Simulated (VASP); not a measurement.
A run of VASP 6.6.1 is set up as follows.

INCAR

```
PREC = Accurate
ENCUT = 600
EDIFF = 1E-7
ISMEAR = 0
SIGMA = 0.1
LREAL = False
LASPH = True
NELM = 60
ALGO = Normal
ISIF = 4
LWAVE = False
LCHARG = False
GGA = PE
IBRION = 2
NSW = 50
EDIFFG = -0.01
```

The input KPOINTS:

```
Automatic mesh
0
Gamma
  16 16 10
```

File POSCAR:

```
NiO
1.0
    2.8945380964      0.0000000000      0.0000000000
    0.0000000000      2.8945380964      0.0000000000
    0.0000000000      0.0000000000      5.0769684760
Ni O
2 2
Direct
    0.0000000000      0.5000000000      0.5000000000
    0.5000000000      0.0000000000      0.0000000000
    0.0000000000      0.0000000000      0.2500000000
    0.0000000000      0.0000000000      0.7500000000
```

Potentials or basis: VASP PAW PBE potentials, release 64 (Ni, O).

The run is started by

```sh
$ cat potpaw_PBE.64/Ni/POTCAR potpaw_PBE.64/O/POTCAR > POTCAR
$ mpirun -np 1 vasp_std > vasp.out
```

Question: Estimate the band gap on the k mesh.

Answer: Zero (bands 16 and 17 overlap by 0.36 eV).

Step by step:
```tsv
step	energy change (eV)	largest force (eV/Å)	pressure (GPa)	volume (Å³)
1	0.0000	0.0000	-9.23	42.54
2	-0.0007	0.0000	-9.06	42.54
3	-0.0008	0.0000	-8.90	42.54
4	-0.0008	0.0000	-8.96	42.54
```

Caveat: the run has no spin polarisation; semilocal functionals often make such compounds metallic where correlation or magnetic order opens a gap, which also shifts bond lengths. Spin polarisation is off, so any magnetic state and its effect on volume and gap are missing.

The PBE cell relaxation behind this (4 atoms in its input) needed 4.8 min of wall time on one MPI rank of Intel Xeon Platinum 8559C (Emerald Rapids). The host was shared, so the time is rough.
